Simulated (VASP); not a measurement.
The system is GaAs.

```
Ga As
1.0
     0.00000    2.82650    2.82650
     2.82650    0.00000    2.82650
     2.82650    2.82650    0.00000
Ga As
1 1
Direct
  0.00000 0.00000 0.00000
  0.25000 0.25000 0.25000
```

| Item | Value |
| --- | --- |
| Program | VASP 6.6.1 |
| Task | relaxation of cell and atoms |
| Functional | PBE |
| Potentials or basis | VASP PAW PBE potentials, release 64 (Ga_d, As) |
| Cutoff | 500 eV |
| k mesh | 12 × 12 × 12 |
| Occupations | gaussian, width 0.02 eV |
| Spin | no spin polarisation |

At the start: pressure 3.5 GPa; volume 22.58 Å³/atom.

Problem. How do energy, volume and symmetry change on relaxing?

Solution. Over 3 steps the energy falls by 12.3 meV/atom and the volume is 23.76 Å³/atom (+5.2 %); space group F-43m (No. 216, to 0.1 Å) before and after.

The path:
```csv
step,energy change (eV),largest force (eV/Å),pressure (GPa),volume (Å³)
1,0.0000,0.0000,3.51,45.16
2,-0.0212,0.0000,-1.11,48.47
3,-0.0247,0.0000,-0.01,47.53
```

Final structure:
```
Ga As
1.0
     0.00000    2.87500    2.87500
     2.87500    0.00000    2.87500
     2.87500    2.87500    0.00000
Ga As
1 1
Direct
  0.00000 0.00000 0.00000
  0.25000 0.25000 0.25000
```

The PBE cell relaxation behind this (2 atoms in its input) took 90 s of wall time on one MPI rank of Intel Xeon 8481C. Launch command: `mpirun -np 1 vasp_std > vasp.out`. The host was shared, so the time is rough.
